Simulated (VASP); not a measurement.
# HgTe (F-43m) in VASP: further runs

HgTe is run at these levels: PBE; tasks: single point.

All numbers are computed with VASP 6.6.1; they aren't measurements. Logs are shortened: lines on timing, memory, paths and dates and some standing lists are left out, and cuts for length are marked.

### 1 The cell of the first run

Symmetry: F-43m, No. 216, cubic system. Conventional cell: a = 6.447 Å, b = 6.447 Å, c = 6.447 Å, α = 90.00°, β = 90.00°, γ = 90.00°. Hg (site symmetry -43m) has 4 Te at 2.79 Å within 3.7 Å. Te (site symmetry -43m) has 4 Hg at 2.79 Å within 3.7 Å.

### 2 Single point, PBE (33.49 Å³/atom)

INCAR reads:

```
PREC = Accurate
ENCUT = 500
EDIFF = 1E-6
ISMEAR = 0
SIGMA = 0.1
LREAL = False
LASPH = True
NELM = 120
ALGO = Normal
ISIF = 2
LWAVE = False
LCHARG = False
GGA = PE
NBANDS = 16
GGA_COMPAT = False
```

KPOINTS reads:

```
Automatic mesh
0
Gamma
  12 12 12
```

POSCAR reads:

```
HgTe
1.0
    0.0000000000      3.2233713538      3.2233713538
    3.2233713538      0.0000000000      3.2233713538
    3.2233713538      3.2233713538      0.0000000000
Hg Te
1 1
Direct
    0.0000000000      0.0000000000      0.0000000000
    0.2500000000      0.2500000000      0.2500000000
```

Potentials or basis: VASP PAW PBE potentials, release 64 (Hg, Te).

Run with:

```bash
cat potpaw_PBE.64/Hg/POTCAR potpaw_PBE.64/Te/POTCAR > POTCAR
mpirun -np 1 vasp_std > vasp.out
```

OUTCAR:

```text
PREC = Accurate
   ENCUT = 500
   EDIFF = 1E-6
   ISMEAR = 0
   LREAL = False
   LASPH = True
   NELM = 120
   ISIF = 2
   GGA = PE

 ion  position               nearest neighbor table
   1  0.000  0.000  0.000-   2 2.79   2 2.79   2 2.79   2 2.79
   2  0.250  0.250  0.250-   1 2.79   1 2.79   1 2.79   1 2.79

  LATTYP: Found a face centered cubic cell.
 ALAT       =     6.4467427076

  Lattice vectors:

 A1 = (   0.0000000000,   3.2233713538,   3.2233713538)
 A2 = (   3.2233713538,   0.0000000000,   3.2233713538)
 A3 = (   3.2233713538,   3.2233713538,   0.0000000000)

Analysis of symmetry for initial positions (statically):
=====================================================================
 Subroutine PRICEL returns:
 Original cell was already a primitive cell.

 Routine SETGRP: Setting up the symmetry group for a
 face centered cubic supercell.

 Subroutine GETGRP returns: Found 24 space group operations
 (whereof 24 operations were pure point group operations)
 out of a pool of 48 trial point group operations.

The static configuration has the point symmetry T_d .

Analysis of symmetry for dynamics (positions and initial velocities):
=====================================================================
 Subroutine PRICEL returns:
 Original cell was already a primitive cell.

 Routine SETGRP: Setting up the symmetry group for a
 face centered cubic supercell.

 Subroutine GETGRP returns: Found 24 space group operations
 (whereof 24 operations were pure point group operations)
 out of a pool of 48 trial point group operations.

The dynamic configuration has the point symmetry T_d .

 Subroutine INISYM returns: Found 24 space group operations
 (whereof 24 operations are pure point group operations),
 and found     1 'primitive' translations

----------------------------------------------------------------------------------------

                                     Primitive cell

  volume of cell :      66.9824

  direct lattice vectors                    reciprocal lattice vectors
     0.000000000  3.223371354  3.223371354    -0.155117095  0.155117095  0.155117095
     3.223371354  0.000000000  3.223371354     0.155117095 -0.155117095  0.155117095
     3.223371354  3.223371354  0.000000000     0.155117095  0.155117095 -0.155117095

  length of vectors
     4.558535485  4.558535485  4.558535485     0.268670689  0.268670689  0.268670689

[... 78 lines left out ...]
   ENCUT  =  500.0 eV  36.75 Ry    6.06 a.u.   8.31  8.31  8.31*2*pi/ulx,y,z
   NELM   =    120;   NELMIN=  2; NELMDL= -5     # of ELM steps
   EDIFF  = 0.1E-05   stopping-criterion for ELM
   LREAL  =      F    real-space projection
   EDIFFG = 0.1E-04   stopping-criterion for IOM
   NSW    =      0    number of steps for IOM
   IBRION =     -1    ionic relax: 0-MD 1-quasi-New 2-CG
   NFREE  =      0    steps in history (QN), initial steepest desc. (CG)
   ISIF   =      2    stress and relaxation
   ISYM   =      2    0-nonsym 1-usesym 2-fastsym
   POTIM  = 0.5000    time-step for ionic-motion
   TEBEG  =    0.0;   TEEND  =   0.0 temperature during run
   PSTRESS=    0.0 pullay stress
   NELECT =      18.0000    total number of electrons
   NUPDOWN=      -1.0000    fix difference up-down
   EMIN   =  10.00;   EMAX   =-10.00  energy-range for DOS
   EFERMI =   0.00;   METHOD = LEGACY
   ISMEAR =     0;   SIGMA  =   0.10  broadening in eV -4-tet -1-fermi 0-gaus
   EFERMI_NEDOS =   21; number of points for ismear=-14 and -15
   IALGO  =     38    algorithm
   IMIX   =      4    mixing-type and parameters
     AMIX     =   0.40;   BMIX     =  1.00
     AMIX_MAG =   1.60;   BMIX_MAG =  1.00
  volume/ion in A,a.u.               =      33.49       226.01
  Fermi-wavevector in a.u.,A,eV,Ry     =   1.056441  1.996384 15.185027  1.116068
  Thomas-Fermi vector in A             =   2.191677
   LORBIT       =      0    0 simple, 1 ext, 2 COOP (PROOUT), +10 PAW based schemes
   GGA     = PE    functional components
   LHFCALC =     F    Hartree Fock is set to
   AEXX    =    0.0000 exact exchange contribution
   IVDW    =     0    specifies the selected vdW correction
   LEPSILON=     F    determine dielectric tensor
   LRPA    =     F    only Hartree local field effects (RPA)
 non-spin polarized calculation
 Gauss-broadening in eV      SIGMA  =   0.10
  energy-cutoff  :      500.00
  volume of cell :       66.98
 maximum number of plane-waves:      1731
 NGX is ok and might be reduce to    36

 number of electron      18.0000001 magnetization

 Free energy of the ion-electron system (eV)
  ---------------------------------------------------
  ext. energy  EPLUGINS =         0.00000000
  ---------------------------------------------------
  free energy    TOTEN  =        -3.57232221 eV

  energy without entropy =       -3.57216927  energy(sigma->0) =       -3.57224574

 E-fermi :   3.2439     XC(G=0):  -8.7805

 val. band max:        3.1827321343   @ k =   0.0000   0.0000   0.0000
 cond. band min:       3.6339609312   @ k =   0.0833   0.0000   0.0000
 fundamental gap:      0.4512287968
 Fermi energy:         3.2438921884

 k-point     1 :       0.0000    0.0000    0.0000
  band No.  band energies     occupation
      1      -8.8629      2.00000
      2      -4.2185      2.00000
      3      -4.2185      2.00000
      4      -4.2185      2.00000
      5      -3.6786      2.00000
      6      -3.6786      2.00000
[... 433 lines left out ...]
      3      -4.0456      2.00000
      4      -3.6965      2.00000
      5      -3.6675      2.00000
      6      -3.3510      2.00000
[... 8 lines left out ...]
     15      12.5363      0.00000
     16      12.7848      0.00000

 [... further k-points ...]

------------------------ aborting loop because EDIFF is reached ----------------------------------------

  FORCE on cell =-STRESS in cart. coord.  units (eV):
  Direction    XX          YY          ZZ          XY          YZ          ZX
  --------------------------------------------------------------------------------------
  -------------------------------------------------------------------------------------
  Total        1.7335425      1.7335425      1.7335425     -0.0000000      0.0000000     -0.0000000
  in kB       41.4652271     41.4652271     41.4652271     -0.0000000      0.0000000     -0.0000000
  external PRESSURE =      41.4652271 kB  Pullay stress =       0.0000000 kB

 VOLUME and BASIS-vectors are now :
 -----------------------------------------------------------------------------
  energy-cutoff  :      500.00
  volume of cell :       66.98
      direct lattice vectors                 reciprocal lattice vectors
     0.000000000  3.223371354  3.223371354    -0.155117095  0.155117095  0.155117095
     3.223371354  0.000000000  3.223371354     0.155117095 -0.155117095  0.155117095
     3.223371354  3.223371354  0.000000000     0.155117095  0.155117095 -0.155117095

 POSITION                                       TOTAL-FORCE (eV/Angst)
 -----------------------------------------------------------------------------------
      0.00000      0.00000      0.00000        -0.000000     -0.000000     -0.000000
      1.61169      1.61169      1.61169         0.000000      0.000000      0.000000
 -----------------------------------------------------------------------------------
    total drift:                               -0.000000     -0.000000     -0.000000

  FREE ENERGIE OF THE ION-ELECTRON SYSTEM (eV)
  ---------------------------------------------------
  free  energy   TOTEN  =        -3.5723222085 eV

  energy  without entropy=       -3.5721692661  energy(sigma->0) =       -3.57224574
```

stdout:

```text
POSCAR found type information on POSCAR HgTe
 POSCAR found :  2 types and       2 ions
 scaLAPACK will be used
 LDA part: xc-table for (Slater+PW92), standard interpolation
 POSCAR, INCAR and KPOINTS ok, starting setup
 FFT: planning ... GRIDC
 FFT: planning ... GRID_SOFT
 FFT: planning ... GRID
 WAVECAR not read
 entering main loop
```

Run time: 47 s. Hardware: 1 thread of Intel Xeon (Emerald Rapids), shared host; peak memory 0.25 GiB.

Results:

- Free energy: -3.5723 eV
- Pressure: 4.1 GPa
- Band gap on the k mesh: zero (filled and empty bands touch)

Caveat: the cell stands under pressure; semilocal functionals underestimate gaps, and a narrow one can read as zero; spin-orbit coupling is left out, which moves the levels of the heavy elements.

### 3 Single point, PBE (34.60 Å³/atom)

This run uses another cell than the first one, of 34.60 Å³/atom.

INCAR reads:

```
PREC = Accurate
ENCUT = 500
EDIFF = 1E-6
ISMEAR = 0
SIGMA = 0.1
LREAL = F
LASPH = T
NELM = 120
ALGO = Normal
ISIF = 2
LWAVE = F
LCHARG = F
GGA = PE
NBANDS = 16
GGA_COMPAT = F
```

KPOINTS reads:

```
regular mesh
0
Gamma
  12 12 12
```

POSCAR reads:

```
HgTe
1.0
    0.0000000000      3.2584107441      3.2584107441
    3.2584107441      0.0000000000      3.2584107441
    3.2584107441      3.2584107441      0.0000000000
Hg Te
1 1
Direct
    0.0000000000      0.0000000000      0.0000000000
    0.2500000000      0.2500000000      0.2500000000
```

Potentials or basis: VASP PAW PBE potentials, release 64 (Hg, Te).

Run with:

```bash
cat potpaw_PBE.64/Hg/POTCAR potpaw_PBE.64/Te/POTCAR > POTCAR
mpirun -np 1 vasp_std > vasp.out
```

It took 45 s on 1 thread of Intel Xeon 8481C, shared host; peak memory 0.25 GiB.

It converged, with:

| Property | Result |
| --- | --- |
| Free energy | -3.6184 eV |
| Pressure | 2.5 GPa |
| Band gap on the k mesh | zero (filled and empty bands touch) |

Levels at points of the mesh, in eV from the Fermi level:
```csv
k point,band 5,band 6,band 7,band 8,band 9,band 10,band 11,band 12,band 13,band 14
"(0.00, 0.00, 0.00)",-6.78,-6.78,-0.85,-0.06,-0.06,-0.06,4.21,4.21,4.21,6.43
"(0.50, 0.00, 0.00)",-6.76,-6.49,-5.40,-1.00,-1.00,0.64,4.99,4.99,6.80,7.78
"(0.50, 0.50, 0.00)",-6.72,-6.35,-5.37,-2.23,-2.23,1.84,2.49,8.07,8.70,8.70
```

Caveat: semilocal functionals underestimate gaps, and a narrow one can read as zero; spin-orbit coupling is left out, which moves the levels of the heavy elements.

### 4 Single point, PBE (37.91 Å³/atom)

This run uses another cell than the first one, of 37.91 Å³/atom.

INCAR reads:

```
SYSTEM = HgTe
PREC = Accurate
ENCUT = 500
EDIFF = 1E-6
ISMEAR = 0
SIGMA = 0.1
LREAL = .FALSE.
LASPH = .TRUE.
NELM = 120
ALGO = Normal
ISIF = 2
LWAVE = .FALSE.
LCHARG = .FALSE.
GGA = PE
NBANDS = 16
GGA_COMPAT = .FALSE.
```

KPOINTS reads:

```
Automatic mesh
0
G
  12 12 12
  0 0 0
```

POSCAR reads:

```
HgTe
1.0
    0.0000000000      3.3592496929      3.3592496929
    3.3592496929      0.0000000000      3.3592496929
    3.3592496929      3.3592496929      0.0000000000
Hg Te
1 1
Direct
    0.0000000000      0.0000000000      0.0000000000
    0.2500000000      0.2500000000      0.2500000000
```

Run with:

```bash
cat potpaw_PBE.64/Hg/POTCAR potpaw_PBE.64/Te/POTCAR > POTCAR
mpirun -np 1 vasp_std > vasp.out
```

It took 44 s on 1 thread of Intel Xeon 8481C, shared host; peak memory 0.26 GiB.

Results (log left out):

```yaml
Free_energy: -3.6459 eV
Pressure: -0.9 GPa
Band_gap_on_the_k_mesh: zero (filled and empty bands touch)
```

Levels at points of the mesh, in eV from the Fermi level:
```
           k point  band 5  band 6  band 7  band 8  band 9  band 10  band 11  band 12  band 13  band 14
(0.00, 0.00, 0.00)   -6.42   -6.42   -1.06   -0.07   -0.07    -0.07     4.34     4.34     4.34     6.43
(0.50, 0.00, 0.00)   -6.40   -6.19   -4.85   -0.85   -0.85     0.62     5.06     5.06     6.67     7.66
(0.50, 0.50, 0.00)   -6.37   -6.08   -4.90   -1.89   -1.89     1.83     2.71     7.75     8.31     8.31
```

Caveat: semilocal functionals underestimate gaps, and a narrow one can read as zero; spin-orbit coupling is left out, which moves the levels of the heavy elements.

### 5 The runs side by side

```tsv
cell	gap on the mesh (eV)	pressure (GPa)
a = 4.559 Å, angles 60.0°, 2 atoms	none	4.1
a = 4.608 Å, angles 60.0°, 2 atoms	none	2.5
a = 4.751 Å, angles 60.0°, 2 atoms	none	-0.9
```

Alike in all rows: task single point; level PBE; potentials or basis VASP PAW PBE potentials, release 64 (Hg, Te); no spin polarisation; k mesh 12 × 12 × 12; cutoff (eV) 500; smearing gaussian 0.1 eV.

Caveats: semilocal functionals underestimate gaps, and a narrow one can read as zero; spin-orbit coupling is left out, which moves the levels of the heavy elements; the cell stands under pressure (at least some runs).

Total energies depend on the potentials used, so only differences within one code and one set of settings carry meaning.

The gap in the log of VASP goes by the Fermi energy; the results here count the filled bands.